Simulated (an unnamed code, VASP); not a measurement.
**Co in VASP and in the unnamed code**

INCAR

```
SYSTEM = Co
PREC = Accurate
ENCUT = 520
EDIFF = 1E-6
ISMEAR = -1
SIGMA = 0.05
LREAL = .False.
LASPH = .True.
NELM = 150
ALGO = Normal
ISIF = 2
LWAVE = .False.
LCHARG = .False.
ISPIN = 2
MAGMOM = 1.745 1.745
LORBIT = 11
LMAXMIX = 4
GGA = PE
NBANDS = 20
```

File KPOINTS:

```
Automatic mesh
0
Gamma
  12 12 12
  0 0 0
```

Contents of POSCAR:

```
Co
1.0
    0.0000000000      2.5046167506      2.5046167506
    2.5046167506      0.0000000000      2.5046167506
    2.5046167506      2.5046167506      0.0000000000
Co
2
Direct
    0.1250000000      0.1250000000      0.1250000000
    0.8750000000      0.8750000000      0.8750000000
```

Input for the unnamed code:

```yaml
crystal:
  lattice:
    - [0.0, 2.5046167506, 2.5046167506]
    - [2.5046167506, 0.0, 2.5046167506]
    - [2.5046167506, 2.5046167506, 0.0]
  atoms:
    - { symbol: Co, position: [0.125, 0.125, 0.125], spin: 1.745 }
    - { symbol: Co, position: [0.875, 0.875, 0.875], spin: 1.745 }
hamiltonian:
  xc: pbe
  pseudopotentials:
    kind: paw
    paw:
      Co: "pseudopotentials/Co.paw"
basis:
  ecutwfc: 420
  fft_grid_basis: typed
kpoints:
  mp_grid: { grid: [12, 12, 12], shift: [0, 0, 0] }
magnetization:
  spin_polarized: true
scf:
  occupations: { method: fermi_dirac, width: 0.05 }
  lower_state_search: "off"
output:
  stress: true
```

Alike in both runs: task single point; functional PBE; k mesh 12 × 12 × 12; occupations fermi-dirac, width 0.05 eV; collinear spin.

|  | VASP | unnamed code |
| --- | --- | --- |
| version | VASP 6.6.1 | unnamed code |
| potentials or method | VASP PAW PBE potentials, release 64 (Co) | plane waves (420 eV) with PAW, scalar-relativistic |
| plane-wave cutoff (eV) | 520 | 420 |
| valence electrons in the cell | 18 | 34 |

The unnamed code gave:

* pressure (GPa): 4.7
* net moment per atom (μB): 1.71
* size of the moment on the site where the two differ most (μB): 1.72

Task: Estimate VASP's values.

Result: Pressure (GPa): 3.8; net moment per atom (μB): 1.71; size of the moment on the site where the two differ most (μB): 1.69.

Site moments also hang on the region over which each program counts them. VASP's potentials hold 18 valence electrons a cell and the unnamed code's 34, so a difference there can come from the potentials and not from the codes.

Run times:

|  | VASP | unnamed code |
| --- | --- | --- |
| wall time | not given | 16 s |
| run on | 1 core | 1 thread |
| processor | Intel Xeon 6975P-C (Granite Rapids) | Intel Xeon Platinum 8259CL (Skylake/Cascade Lake) |
| launch command | `mpirun -np 1 vasp_std > vasp.out` | `dft run input.yaml --threads 1 --pin off --max-ram 3584MiB --backend cpu --events-out ev --progress --plain --runs-dir out` |

Each time is that of a single run on a shared host, so it is rough. A run may also have computed things that aren't shown. The unnamed code was a development build.
